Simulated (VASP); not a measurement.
# Hf in VASP: a series of runs

Hf is run at these levels: PBEsol; tasks: single point.

Program: VASP 6.6.1. These are calculated values, not measurements. Logs are shortened: lines on timing, memory, paths and dates and some standing lists are left out, and cuts for length are marked.

## 1. The cell of the first run

The structure is cubic, space group Im-3m (No. 229). Conventional cell: a = 3.586 Å, b = 3.586 Å, c = 3.586 Å, α = 90.00°, β = 90.00°, γ = 90.00°. Within 4.1 Å of Hf (site symmetry m-3m) lie 14 Hf at 3.11 to 3.59 Å.

This isn't the form of Hf at room conditions, which is hcp.

## 2. Single point, PBEsol (23.05 Å³/atom)

File INCAR:

```
ALGO = Normal
EDIFF = 1E-6
ENCUT = 500
GGA = PS
GGA_COMPAT = False
ISIF = 2
ISMEAR = -1
LASPH = True
LCHARG = True
LELF = True
LREAL = False
LVHAR = True
LWAVE = False
NBANDS = 11
NELM = 120
PREC = Accurate
SIGMA = 0.05
```

File KPOINTS:

```
k-points
0
Gamma
  14 14 14
```

File POSCAR:

```
Hf
1.0
   -1.7928855410      1.7928855410      1.7928855410
    1.7928855410     -1.7928855410      1.7928855410
    1.7928855410      1.7928855410     -1.7928855410
Hf
1
Direct
    0.0000000000      0.0000000000      0.0000000000
```

Potentials or basis: VASP PAW PBE potentials, release 64 (Hf_pv).

On the command line:

```bash
$ cat potpaw_PBE.64/Hf_pv/POTCAR > POTCAR
$ mpirun -np 1 vasp_std > vasp.out
```

OUTCAR:

```text
EDIFF = 1E-6
   ENCUT = 500
   GGA = PS
   ISIF = 2
   ISMEAR = -1
   LASPH = True
   LREAL = False
   NELM = 120
   PREC = Accurate

 ion  position               nearest neighbor table
   1  0.000  0.000  0.000-

  LATTYP: Found a body centered cubic cell.
 ALAT       =     3.5857710820

  Lattice vectors:

 A1 = (  -1.7928855410,   1.7928855410,   1.7928855410)
 A2 = (   1.7928855410,  -1.7928855410,   1.7928855410)
 A3 = (   1.7928855410,   1.7928855410,  -1.7928855410)

Analysis of symmetry for initial positions (statically):
=====================================================================
 Subroutine PRICEL returns:
 Original cell was already a primitive cell.

 Routine SETGRP: Setting up the symmetry group for a
 body centered cubic supercell.

 Subroutine GETGRP returns: Found 48 space group operations
 (whereof 48 operations were pure point group operations)
 out of a pool of 48 trial point group operations.

The static configuration has the point symmetry O_h .

Analysis of symmetry for dynamics (positions and initial velocities):
=====================================================================
 Subroutine PRICEL returns:
 Original cell was already a primitive cell.

 Routine SETGRP: Setting up the symmetry group for a
 body centered cubic supercell.

 Subroutine GETGRP returns: Found 48 space group operations
 (whereof 48 operations were pure point group operations)
 out of a pool of 48 trial point group operations.

The dynamic configuration has the point symmetry O_h .

 Subroutine INISYM returns: Found 48 space group operations
 (whereof 48 operations are pure point group operations),
 and found     1 'primitive' translations

----------------------------------------------------------------------------------------

                                     Primitive cell

  volume of cell :      23.0525

  direct lattice vectors                    reciprocal lattice vectors
    -1.792885541  1.792885541  1.792885541     0.000000000  0.278880045  0.278880045
     1.792885541 -1.792885541  1.792885541     0.278880045  0.000000000  0.278880045
     1.792885541  1.792885541 -1.792885541     0.278880045  0.278880045  0.000000000

  length of vectors
     3.105368849  3.105368849  3.105368849     0.394395942  0.394395942  0.394395942

  position of ions in fractional coordinates (direct lattice)
     0.000000000  0.000000000  0.000000000

  ion indices of the primitive-cell ions
   primitive index   ion index
                 1           1

----------------------------------------------------------------------------------------

 KPOINTS: k-points

Automatic generation of k-mesh.
 Grid dimensions read from file:
 generate k-points for:   14   14   14

 Generating k-lattice:

  Cartesian coordinates                     Fractional coordinates (reciprocal lattice)
     0.000000000  0.019920003  0.019920003     0.071428571  0.000000000  0.000000000
     0.019920003  0.000000000  0.019920003     0.000000000  0.071428571  0.000000000
     0.019920003  0.019920003  0.000000000     0.000000000  0.000000000  0.071428571

  Length of vectors
     0.028171139  0.028171139  0.028171139

  Shift w.r.t. Gamma in fractional coordinates (k-lattice)
     0.000000000  0.000000000  0.000000000

 Subroutine IBZKPT returns following result:
 ===========================================

 Found    104 irreducible k-points:

 Following reciprocal coordinates:
            Coordinates               Weight
  0.000000  0.000000  0.000000      1.000000
  0.071429  0.000000  0.000000     12.000000
  0.142857  0.000000  0.000000     12.000000
  0.214286  0.000000  0.000000     12.000000
  0.285714  0.000000  0.000000     12.000000
  0.357143  0.000000  0.000000     12.000000
[... 16 lines left out ...]
  0.285714  0.285714  0.000000     24.000000
  0.357143  0.285714  0.000000     24.000000
 [... further k-points ...]
   k-points           NKPTS =    104   k-points in BZ     NKDIM =    104   number of bands    NBANDS=     11
   number of dos      NEDOS =    301   number of ions     NIONS =      1
   total plane-waves  NPLWV =  13824
   dimension x,y,z NGX =    24 NGY =   24 NGZ =   24
   dimension x,y,z NGXF=    48 NGYF=   48 NGZF=   48
   ions per type =               1
   NGX,Y,Z   is equivalent  to a cutoff of  12.85, 12.85, 12.85 a.u.
   NGXF,Y,Z  is equivalent  to a cutoff of  25.70, 25.70, 25.70 a.u.
 SYSTEM =  unknown system
   PREC   = accura    normal or accurate (medium, high low for compatibility)
   ISTART =      0    job   : 0-new  1-cont  2-samecut
   ICHARG =      2    charge: 1-file 2-atom 10-const
   ISPIN  =      1    spin polarized calculation?
   LNONCOLLINEAR =      F non collinear calculations
   LSORBIT =      F    spin-orbit coupling
   LASPH  =      T    aspherical Exc in radial PAW
   ENCUT  =  500.0 eV  36.75 Ry    6.06 a.u.   5.66  5.66  5.66*2*pi/ulx,y,z
   NELM   =    120;   NELMIN=  2; NELMDL= -5     # of ELM steps
   EDIFF  = 0.1E-05   stopping-criterion for ELM
   LREAL  =      F    real-space projection
   EDIFFG = 0.1E-04   stopping-criterion for IOM
   NSW    =      0    number of steps for IOM
   IBRION =     -1    ionic relax: 0-MD 1-quasi-New 2-CG
   NFREE  =      0    steps in history (QN), initial steepest desc. (CG)
   ISIF   =      2    stress and relaxation
   ISYM   =      2    0-nonsym 1-usesym 2-fastsym
   POTIM  = 0.5000    time-step for ionic-motion
   TEBEG  =    0.0;   TEEND  =   0.0 temperature during run
   PSTRESS=    0.0 pullay stress
   NELECT =      10.0000    total number of electrons
   NUPDOWN=      -1.0000    fix difference up-down
   EMIN   =  10.00;   EMAX   =-10.00  energy-range for DOS
   EFERMI =   0.00;   METHOD = LEGACY
   ISMEAR =    -1;   SIGMA  =   0.05  broadening in eV -4-tet -1-fermi 0-gaus
   EFERMI_NEDOS =   21; number of points for ismear=-14 and -15
   IALGO  =     38    algorithm
   IMIX   =      4    mixing-type and parameters
     AMIX     =   0.40;   BMIX     =  1.00
     AMIX_MAG =   1.60;   BMIX_MAG =  1.00
  volume/ion in A,a.u.               =      23.05       155.57
  Fermi-wavevector in a.u.,A,eV,Ry     =   1.239279  2.341897 20.895982  1.535811
  Thomas-Fermi vector in A             =   2.373769
   LORBIT       =      0    0 simple, 1 ext, 2 COOP (PROOUT), +10 PAW based schemes
   GGA     = PS    functional components
   LHFCALC =     F    Hartree Fock is set to
   AEXX    =    0.0000 exact exchange contribution
   IVDW    =     0    specifies the selected vdW correction
   LEPSILON=     F    determine dielectric tensor
   LRPA    =     F    only Hartree local field effects (RPA)
 non-spin polarized calculation
  energy-cutoff  :      500.00
  volume of cell :       23.05
 maximum number of plane-waves:       603
   NGX = 11   NGY = 11   NGZ = 11

 number of electron      10.0000003 magnetization

 Free energy of the ion-electron system (eV)
  ---------------------------------------------------
  ext. energy  EPLUGINS =         0.00000000
  ---------------------------------------------------
  free energy    TOTEN  =       -10.29472630 eV

  energy without entropy =      -10.27699196  energy(sigma->0) =      -10.28585913

 E-fermi :   4.2062     XC(G=0): -11.2550

 val. band max:        4.1981438036   @ k =   0.2857   0.0714   0.0000
 cond. band min:       4.2129849146   @ k =   0.2857   0.2143   0.0000
 fundamental gap:      0.0148411110
 Fermi energy:         4.2061883544

 k-point     1 :       0.0000    0.0000    0.0000
  band No.  band energies     occupation
      1     -25.6816      2.00000
      2     -25.6816      2.00000
      3     -25.6816      2.00000
      4      -2.7265      2.00000
      5       5.7029      0.00000
      6       5.7029      0.00000
      7       5.7029      0.00000
      8       8.4105      0.00000
      9       8.4105      0.00000
     10      17.3965      0.00000
     11      17.3965      0.00000

 k-point     2 :       0.0714    0.0000    0.0000
  band No.  band energies     occupation
      1     -25.7209      2.00000
      2     -25.6939      2.00000
      3     -25.6817      2.00000
      4      -2.5440      2.00000
      5       5.5757      0.00000
      6       5.6531      0.00000
      7       5.8821      0.00000
      8       8.2094      0.00000
      9       8.4092      0.00000
     10      17.3601      0.00000
     11      17.5675      0.00000

 k-point     3 :       0.1429    0.0000    0.0000
  band No.  band energies     occupation
      1     -25.8295      2.00000
      2     -25.7284      2.00000
      3     -25.6821      2.00000
      4      -2.0203      2.00000
      5       5.2444      0.00000
      6       5.4302      0.00000
      7       6.4118      0.00000
      8       7.8913      0.00000
      9       8.4232      0.00000
     10      17.3473      0.00000
     11      17.9150      0.00000

 k-point     4 :       0.2143    0.0000    0.0000
  band No.  band energies     occupation
      1     -25.9827      2.00000
      2     -25.7778      2.00000
      3     -25.6826      2.00000
      4      -1.2325      2.00000
      5       4.8171      0.00001
      6       4.9952      0.00000
      7       7.2675      0.00000
      8       7.8381      0.00000
      9       8.4915      0.00000
     10      17.3413      0.00000
     11      17.8128      0.00000
[... 239 lines left out ...]
 k-point    22 :       0.3571    0.2143    0.0000
  band No.  band energies     occupation
      1     -26.3205      2.00000
      2     -26.0381      2.00000
      3     -25.7605      2.00000
      4       1.9990      2.00000
      5       3.6973      1.99992
      6       4.2355      0.71464
      7       8.1497      0.00000
      8       9.1879      0.00000
      9      12.3471      0.00000
     10      12.7219      0.00000
     11      16.0472      0.00000

 k-point    23 :       0.2857    0.2857    0.0000
  band No.  band energies     occupation
      1     -26.2799      2.00000
      2     -26.0818      2.00000
      3     -25.7701      2.00000
      4       2.3439      2.00000
      5       3.5101      2.00000
      6       4.0686      1.88005
      7       8.3695      0.00000
      8       8.9421      0.00000
      9      12.1075      0.00000
     10      12.9906      0.00000
     11      16.0536      0.00000

 k-point    24 :       0.3571    0.2857    0.0000
  band No.  band energies     occupation
      1     -26.2511      2.00000
      2     -26.1373      2.00000
      3     -25.7741      2.00000
      4       2.5822      2.00000
      5       3.6199      1.99998
      6       3.8736      1.99742
      7       8.5349      0.00000
      8       9.0156      0.00000
      9      11.3994      0.00000
     10      13.8758      0.00000
     11      15.2666      0.00000

 [... further k-points ...]

------------------------ aborting loop because EDIFF is reached ----------------------------------------

  FORCE on cell =-STRESS in cart. coord.  units (eV):
  Direction    XX          YY          ZZ          XY          YZ          ZX
  --------------------------------------------------------------------------------------
  -------------------------------------------------------------------------------------
  Total       -1.1203919     -1.1203919     -1.1203919      0.0000000     -0.0000000      0.0000000
  in kB      -77.8686913    -77.8686913    -77.8686913      0.0000000     -0.0000000      0.0000000
  external PRESSURE =     -77.8686913 kB  Pullay stress =       0.0000000 kB

 VOLUME and BASIS-vectors are now :
 -----------------------------------------------------------------------------
  energy-cutoff  :      500.00
  volume of cell :       23.05
      direct lattice vectors                 reciprocal lattice vectors
    -1.792885541  1.792885541  1.792885541     0.000000000  0.278880045  0.278880045
     1.792885541 -1.792885541  1.792885541     0.278880045  0.000000000  0.278880045
     1.792885541  1.792885541 -1.792885541     0.278880045  0.278880045  0.000000000

 POSITION                                       TOTAL-FORCE (eV/Angst)
 -----------------------------------------------------------------------------------
      0.00000      0.00000      0.00000        -0.000000      0.000000      0.000000
 -----------------------------------------------------------------------------------
    total drift:                                0.000000      0.000000      0.000000

  FREE ENERGIE OF THE ION-ELECTRON SYSTEM (eV)
  ---------------------------------------------------
  free  energy   TOTEN  =       -10.2947263028 eV

  energy  without entropy=      -10.2769919637  energy(sigma->0) =      -10.28585913
```

Run time: 16 s. Hardware: 1 thread of Intel Xeon 8481C, shared host; peak memory 0.15 GiB.

What came out:

* Free energy: -10.2947 eV
* Pressure: -7.8 GPa
* Band gap on the k mesh: zero (bands 5 and 6 overlap by 2.21 eV)

Caveat: the cell stands under tension; the PAW data sets were made with another functional, which shifts forces and pressure a little; spin-orbit coupling is left out, which moves the levels of the heavy elements.

[end of part 1 of 2]

The gap in the log of VASP goes by the Fermi energy; the results here count the filled bands.